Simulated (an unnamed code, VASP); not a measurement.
**Ta2C: VASP beside the unnamed code**

Contents of POSCAR:

```
Ta2C
1.0
    3.1059000000      0.0000000000      0.0000000000
   -1.5529500000      2.6897883000      0.0000000000
    0.0000000000      0.0000000000      4.9464000000
Ta C
2 1
Direct
    0.3333333300      0.6666666700      0.2520100000
    0.6666666700      0.3333333300      0.7479900000
    0.0000000000      0.0000000000      0.0000000000
```

INCAR.step1

```
SYSTEM = Ta2C
PREC = Accurate ; ENCUT = 600
ISMEAR = -1 ; SIGMA = 0.1
LREAL = .False. ; LASPH = .True.
NELM = 100 ; GGA = PE
ALGO = Normal ; EDIFF = 1E-4
LWAVE = .True. ; LCHARG = .False.
```

The input INCAR.step2:

```
SYSTEM = Ta2C
PREC = Accurate ; ENCUT = 600
EDIFF = 1E-6 ; ISMEAR = -1
SIGMA = 0.1 ; LREAL = .False.
LASPH = .True. ; NELM = 100
ALGO = Normal ; ISIF = 3
LWAVE = .False. ; LCHARG = .False.
METAGGA = R2SCAN ; LMIXTAU = .True.
IBRION = 2 ; NSW = 80
EDIFFG = -0.01 ; ISTART = 1
```

The input KPOINTS:

```
regular mesh
0
Gamma
  11 11 6
  0 0 0
```

Input for the unnamed code:

```yaml
crystal:
  lattice:
    - [3.1059, 0.0, 0.0]
    - [-1.55295, 2.6897883, 0.0]
    - [0.0, 0.0, 4.9464]
  atoms:
    - { symbol: Ta, position: [0.33333333, 0.66666667, 0.25201] }
    - { symbol: Ta, position: [0.66666667, 0.33333333, 0.74799] }
    - { symbol: C, position: [0.0, 0.0, 0.0] }
  symmetry: { tolerance: 0.0003 }
hamiltonian:
  xc: r2scan
  pseudopotentials: { kind: paw, paw: { folder: soft_1 } }
basis:
  ecutwfc: 500
magnetization:
  spin_polarized: false
scf:
  occupations: { method: fermi_dirac, width: 0.1 }
kpoints:
  mp_grid: { grid: [11, 11, 6], shift: [0, 0, 0] }
output:
  forces: true
  stress: true
  eigenvalues: true
relax:
  max_steps: 60
  cell: {}
```

Alike in both runs: task relaxation of cell and atoms; functional r2SCAN; k mesh 11 × 11 × 6; occupations fermi-dirac, width 0.1 eV; no spin polarisation.

|  | VASP | unnamed code |
| --- | --- | --- |
| version | VASP 6.6.1 | unnamed code |
| potentials or method | VASP PAW PBE potentials, release 64 (Ta_pv, C) | PAW plane waves |
| plane-wave cutoff (eV) | 600 | 500 |
| valence electrons in the cell | 26 | 30 |

|  | VASP | unnamed code | unnamed code less VASP |
| --- | --- | --- | --- |
| gap on the k mesh at the Fermi level, each at its own relaxed structure (eV) | none | none | - |
| relaxed volume (Å³/atom) | 13.84 | 13.81 | -0.027 |
| relaxed length of the cell vector where the two differ most in proportion (Å) | 3.114 | 3.111 | -0.0025 |

VASP's potentials were made for PBE, not for r2SCAN. A gap of «none» marks a metal or a gap that the smearing closes. VASP's potentials hold 26 valence electrons a cell and the unnamed code's 30, so a difference there can come from the potentials and not from the codes.

Spin-orbit coupling is off throughout.

How long it took:

|  | VASP | unnamed code |
| --- | --- | --- |
| wall time | not given | 12 s |
| run on | 1 core | 2 threads |
| processor | Intel Xeon 6975P-C (Granite Rapids) | AMD EPYC 9R14 (Zen 4) |
| launch command | `mpirun -np 1 vasp_std > vasp.out` | `dft run input.yaml --threads 2 --pin off --max-ram 5632MiB --backend cpu --events-out ev --progress --plain --runs-dir out` |

Each run was timed once on a shared host, so it is rough. The unnamed code's time covers its whole relaxation, of 5 steps. The unnamed code was a development build.
